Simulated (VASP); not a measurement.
# Br (Fd-3m) in VASP: further runs

Runs on Br. Level: PBE. Tasks: electric field gradients.

Everything below comes from runs of VASP 6.6.1. Logs are shortened: lines on timing, memory, paths and dates and some standing lists are left out, and cuts for length are marked.

### 1 The cell of the first run

The structure is cubic, space group Fd-3m (No. 227). The conventional cell has a = 6.883 Å, b = 6.883 Å, c = 6.883 Å, α = 90.00°, β = 90.00°, γ = 90.00°. Br (site symmetry -43m) has 4 Br at 2.98 Å within 3.9 Å.

### 2 Electric field gradients, PBE (40.76 Å³/atom)

File INCAR:

```
SYSTEM = Br
PREC = Accurate ; ENCUT = 520
EDIFF = 1E-8 ; ISMEAR = -1
SIGMA = 0.05 ; LREAL = .False.
LASPH = .True. ; NELM = 80
ALGO = Normal ; ISIF = 2
LWAVE = .False. ; LCHARG = .False.
GGA = PE ; LEFG = .True.
NBANDS = 14
```

File KPOINTS:

```
regular mesh
0
Gamma
  14 14 14
  0 0 0
```

File POSCAR:

```
Br
1.0
    0.0000000000      3.4414027456      3.4414027456
    3.4414027456      0.0000000000      3.4414027456
    3.4414027456      3.4414027456      0.0000000000
Br
2
Direct
    0.0000000000      0.0000000000      0.0000000000
    0.2500000000      0.2500000000      0.2500000000
```

Potentials or basis: VASP PAW PBE potentials, release 64 (Br).

Started as:

```
> cat potpaw_PBE.64/Br/POTCAR > POTCAR
> mpirun -np 1 vasp_std > vasp.out
```

OUTCAR:

```text
SYSTEM = Br
   PREC = Accurate
   ENCUT = 520
   EDIFF = 1E-8
   ISMEAR = -1
   LREAL = .False.
   LASPH = .True.
   NELM = 80
   ISIF = 2
   GGA = PE

 ion  position               nearest neighbor table
   1  0.000  0.000  0.000-
   2  0.250  0.250  0.250-

  LATTYP: Found a face centered cubic cell.
 ALAT       =     6.8828054912

  Lattice vectors:

 A1 = (   0.0000000000,   3.4414027456,   3.4414027456)
 A2 = (   3.4414027456,   0.0000000000,   3.4414027456)
 A3 = (   3.4414027456,   3.4414027456,   0.0000000000)

Analysis of symmetry for initial positions (statically):
=====================================================================
 Subroutine PRICEL returns:
 Original cell was already a primitive cell.

 Routine SETGRP: Setting up the symmetry group for a
 face centered cubic supercell.

 Subroutine GETGRP returns: Found 48 space group operations
 (whereof 24 operations were pure point group operations)
 out of a pool of 48 trial point group operations.

The static configuration has the point symmetry T_d .
 The point group associated with its full space group is O_h .

Analysis of symmetry for dynamics (positions and initial velocities):
=====================================================================
 Subroutine PRICEL returns:
 Original cell was already a primitive cell.

 Routine SETGRP: Setting up the symmetry group for a
 face centered cubic supercell.

 Subroutine GETGRP returns: Found 48 space group operations
 (whereof 24 operations were pure point group operations)
 out of a pool of 48 trial point group operations.

The dynamic configuration has the point symmetry T_d .
 The point group associated with its full space group is O_h .

 Subroutine INISYM returns: Found 48 space group operations
 (whereof 24 operations are pure point group operations),
 and found     1 'primitive' translations

----------------------------------------------------------------------------------------

                                     Primitive cell

  volume of cell :      81.5148

  direct lattice vectors                    reciprocal lattice vectors
     0.000000000  3.441402746  3.441402746    -0.145289592  0.145289592  0.145289592
     3.441402746  0.000000000  3.441402746     0.145289592 -0.145289592  0.145289592
     3.441402746  3.441402746  0.000000000     0.145289592  0.145289592 -0.145289592

  length of vectors
     4.866878436  4.866878436  4.866878436     0.251648955  0.251648955  0.251648955

  position of ions in fractional coordinates (direct lattice)
     0.000000000  0.000000000  0.000000000
     0.250000000  0.250000000  0.250000000

  ion indices of the primitive-cell ions
   primitive index   ion index
                 1           1
                 2           2

----------------------------------------------------------------------------------------

 KPOINTS: regular mesh

Automatic generation of k-mesh.
 Grid dimensions read from file:
 generate k-points for:   14   14   14

 Generating k-lattice:

  Cartesian coordinates                     Fractional coordinates (reciprocal lattice)
    -0.010377828  0.010377828  0.010377828     0.071428571  0.000000000  0.000000000
     0.010377828 -0.010377828  0.010377828     0.000000000  0.071428571  0.000000000
     0.010377828  0.010377828 -0.010377828     0.000000000  0.000000000  0.071428571

  Length of vectors
     0.017974925  0.017974925  0.017974925

  Shift w.r.t. Gamma in fractional coordinates (k-lattice)
     0.000000000  0.000000000  0.000000000

 Subroutine IBZKPT returns following result:
 ===========================================

 Found    104 irreducible k-points:

 Following reciprocal coordinates:
            Coordinates               Weight
  0.000000  0.000000  0.000000      1.000000
  0.071429  0.000000  0.000000      8.000000
  0.142857  0.000000  0.000000      8.000000
  0.214286  0.000000  0.000000      8.000000
  0.285714  0.000000  0.000000      8.000000
  0.357143  0.000000  0.000000      8.000000
[... 16 lines left out ...]
  0.214286  0.142857  0.000000     24.000000
  0.285714  0.142857  0.000000     24.000000
 [... further k-points ...]
   k-points           NKPTS =    104   k-points in BZ     NKDIM =    104   number of bands    NBANDS=     14
   number of dos      NEDOS =    301   number of ions     NIONS =      2
   total plane-waves  NPLWV =  46656
   dimension x,y,z NGX =    36 NGY =   36 NGZ =   36
   dimension x,y,z NGXF=    72 NGYF=   72 NGZF=   72
   ions per type =               2
   NGX,Y,Z   is equivalent  to a cutoff of  12.30, 12.30, 12.30 a.u.
   NGXF,Y,Z  is equivalent  to a cutoff of  24.59, 24.59, 24.59 a.u.
 SYSTEM =  Br
   PREC   = accura    normal or accurate (medium, high low for compatibility)
   ISTART =      0    job   : 0-new  1-cont  2-samecut
   ICHARG =      2    charge: 1-file 2-atom 10-const
   ISPIN  =      1    spin polarized calculation?
   LNONCOLLINEAR =      F non collinear calculations
   LSORBIT =      F    spin-orbit coupling
   LASPH  =      T    aspherical Exc in radial PAW
   ENCUT  =  520.0 eV  38.22 Ry    6.18 a.u.   9.05  9.05  9.05*2*pi/ulx,y,z
   NELM   =     80;   NELMIN=  2; NELMDL= -5     # of ELM steps
   EDIFF  = 0.1E-07   stopping-criterion for ELM
   LREAL  =      F    real-space projection
   EDIFFG = 0.1E-06   stopping-criterion for IOM
   NSW    =      0    number of steps for IOM
   IBRION =     -1    ionic relax: 0-MD 1-quasi-New 2-CG
   NFREE  =      0    steps in history (QN), initial steepest desc. (CG)
   ISIF   =      2    stress and relaxation
   ISYM   =      2    0-nonsym 1-usesym 2-fastsym
   POTIM  = 0.5000    time-step for ionic-motion
   TEBEG  =    0.0;   TEEND  =   0.0 temperature during run
   PSTRESS=    0.0 pullay stress
   NELECT =      14.0000    total number of electrons
   NUPDOWN=      -1.0000    fix difference up-down
   EMIN   =  10.00;   EMAX   =-10.00  energy-range for DOS
   EFERMI =   0.00;   METHOD = LEGACY
   ISMEAR =    -1;   SIGMA  =   0.05  broadening in eV -4-tet -1-fermi 0-gaus
   EFERMI_NEDOS =   21; number of points for ismear=-14 and -15
   IALGO  =     38    algorithm
   IMIX   =      4    mixing-type and parameters
     AMIX     =   0.40;   BMIX     =  1.00
     AMIX_MAG =   1.60;   BMIX_MAG =  1.00
  volume/ion in A,a.u.               =      40.76       275.04
  Fermi-wavevector in a.u.,A,eV,Ry     =   0.909994  1.719640 11.266844  0.828090
  Thomas-Fermi vector in A             =   2.034104
   LORBIT       =      0    0 simple, 1 ext, 2 COOP (PROOUT), +10 PAW based schemes
   GGA     = PE    functional components
   LHFCALC =     F    Hartree Fock is set to
   AEXX    =    0.0000 exact exchange contribution
   IVDW    =     0    specifies the selected vdW correction
   LEPSILON=     F    determine dielectric tensor
   LRPA    =     F    only Hartree local field effects (RPA)
 non-spin polarized calculation
  energy-cutoff  :      520.00
  volume of cell :       81.51
 maximum number of plane-waves:      2213
   NGX = 19   NGY = 19   NGZ = 19

 number of electron      13.9999996 magnetization

 Free energy of the ion-electron system (eV)
  ---------------------------------------------------
  ext. energy  EPLUGINS =         0.00000000
  ---------------------------------------------------
  free energy    TOTEN  =        -2.01378545 eV

  energy without entropy =       -1.97546529  energy(sigma->0) =       -1.99462537

 E-fermi :  -0.9093     XC(G=0):  -6.9772

 val. band max:       -0.9153134332   @ k =  -0.2143   0.3571   0.1429
 cond. band min:      -0.9092884908   @ k =  -0.2857   0.3571   0.0714
 fundamental gap:      0.0060249424
 Fermi energy:        -0.9093315137

 k-point     1 :       0.0000    0.0000    0.0000
  band No.  band energies     occupation
      1     -16.1939      2.00000
      2     -13.9796      2.00000
      3      -3.7895      2.00000
      4      -3.7895      2.00000
      5      -3.7895      2.00000
      6      -1.8576      2.00000
      7      -1.8576      2.00000
      8      -1.8576      2.00000
      9       4.2571      0.00000
     10       8.1000      0.00000
     11       8.1000      0.00000
     12       9.5782      0.00000
     13       9.5782      0.00000
     14       9.5782      0.00000

 k-point     2 :       0.0714    0.0000    0.0000
  band No.  band energies     occupation
      1     -16.1763      2.00000
      2     -14.0055      2.00000
      3      -3.8157      2.00000
      4      -3.8157      2.00000
      5      -3.8108      2.00000
      6      -1.8345      2.00000
      7      -1.8218      2.00000
      8      -1.8218      2.00000
      9       4.3668      0.00000
     10       7.9839      0.00000
     11       7.9839      0.00000
     12       9.4733      0.00000
     13       9.8127      0.00000
     14       9.8127      0.00000

 k-point     3 :       0.1429    0.0000    0.0000
  band No.  band energies     occupation
      1     -16.1250      2.00000
      2     -14.0800      2.00000
      3      -3.8844      2.00000
      4      -3.8844      2.00000
      5      -3.8739      2.00000
      6      -1.7589      2.00000
      7      -1.7263      2.00000
      8      -1.7263      2.00000
      9       4.6711      0.00000
     10       7.7821      0.00000
     11       7.7821      0.00000
     12       9.2455      0.00000
     13      10.3534      0.00000
     14      10.3534      0.00000
[... 324 lines left out ...]
 k-point    23 :       0.2143    0.1429    0.0000
  band No.  band energies     occupation
      1     -16.0392      2.00000
      2     -14.2007      2.00000
      3      -4.1206      2.00000
      4      -4.1048      2.00000
      5      -3.6171      2.00000
      6      -2.0708      2.00000
      7      -1.4171      1.99992
      8      -1.4082      1.99991
      9       5.1507      0.00000
     10       6.8632      0.00000
     11       8.3688      0.00000
     12       9.8795      0.00000
     13      10.3183      0.00000
     14      10.5468      0.00000

 k-point    24 :       0.2857    0.1429    0.0000
  band No.  band energies     occupation
      1     -15.9503      2.00000
      2     -14.3210      2.00000
      3      -4.2602      2.00000
      4      -4.1916      2.00000
      5      -3.6129      2.00000
      6      -2.0252      2.00000
      7      -1.2845      1.99890
      8      -1.2399      1.99731
      9       5.5629      0.00000
     10       6.7225      0.00000
     11       8.3352      0.00000
     12       9.5325      0.00000
     13      10.0109      0.00000
     14      10.6155      0.00000

 [... further k-points ...]

------------------------ aborting loop because EDIFF is reached ----------------------------------------

  FORCE on cell =-STRESS in cart. coord.  units (eV):
  Direction    XX          YY          ZZ          XY          YZ          ZX
  --------------------------------------------------------------------------------------
  -------------------------------------------------------------------------------------
  Total        0.4685716      0.4685716      0.4685716      0.0000000      0.0000000     -0.0000000
  in kB        9.2097972      9.2097972      9.2097972      0.0000000      0.0000000     -0.0000000
  external PRESSURE =       9.2097972 kB  Pullay stress =       0.0000000 kB

 VOLUME and BASIS-vectors are now :
 -----------------------------------------------------------------------------
  energy-cutoff  :      520.00
  volume of cell :       81.51
      direct lattice vectors                 reciprocal lattice vectors
     0.000000000  3.441402746  3.441402746    -0.145289592  0.145289592  0.145289592
     3.441402746  0.000000000  3.441402746     0.145289592 -0.145289592  0.145289592
     3.441402746  3.441402746  0.000000000     0.145289592  0.145289592 -0.145289592

 POSITION                                       TOTAL-FORCE (eV/Angst)
 -----------------------------------------------------------------------------------
      0.00000      0.00000      0.00000        -0.000000     -0.000000     -0.000000
      1.72070      1.72070      1.72070         0.000000      0.000000      0.000000
 -----------------------------------------------------------------------------------
    total drift:                                0.000000      0.000000     -0.000000

  FREE ENERGIE OF THE ION-ELECTRON SYSTEM (eV)
  ---------------------------------------------------
  free  energy   TOTEN  =        -2.0137854532 eV

  energy  without entropy=       -1.9754652927  energy(sigma->0) =       -1.99462537

 Electric field gradients (V/A^2)
---------------------------------------------------------------------
 ion       V_xx      V_yy      V_zz      V_xy      V_xz      V_yz
---------------------------------------------------------------------
   1      -0.000     0.000     0.000    -0.000    -0.000    -0.000
   2      -0.000     0.000     0.000    -0.000    -0.000    -0.000
---------------------------------------------------------------------

 Electric field gradients after diagonalization (V/A^2)
 (convention: |V_zz| > |V_xx| > |V_yy|)
----------------------------------------------------------------------
 ion       V_xx      V_yy      V_zz     asymmetry (V_yy - V_xx)/ V_zz
----------------------------------------------------------------------
   1       0.000     0.000    -0.000       0.000
   2       0.000     0.000    -0.000       0.000
----------------------------------------------------------------------

           NMR quadrupolar parameters

 Cq : quadrupolar parameter    Cq=e*Q*V_zz/h
 eta: asymmetry parameters     (V_yy - V_xx)/ V_zz
 Q  : nuclear electric quadrupole moment in mb (millibarn)
----------------------------------------------------------------------
 ion       Cq(MHz)       eta       Q (mb)
----------------------------------------------------------------------
   1      -0.000       0.000       1.000
   2      -0.000       0.000       1.000
----------------------------------------------------------------------
```

Run time: 45 s. Hardware: 1 thread of Intel Xeon Platinum 8559C (Emerald Rapids), shared host; peak memory 0.25 GiB.

What came out:

| Property | Result |
| --- | --- |
| Free energy | -2.0138 eV |
| Pressure | 0.9 GPa |
| Band gap on the k mesh | zero (bands 7 and 8 overlap by 1.33 eV) |
| Largest electric field gradient by atom | under 0.05 V/Å² on every atom |

[end of part 1 of 2]
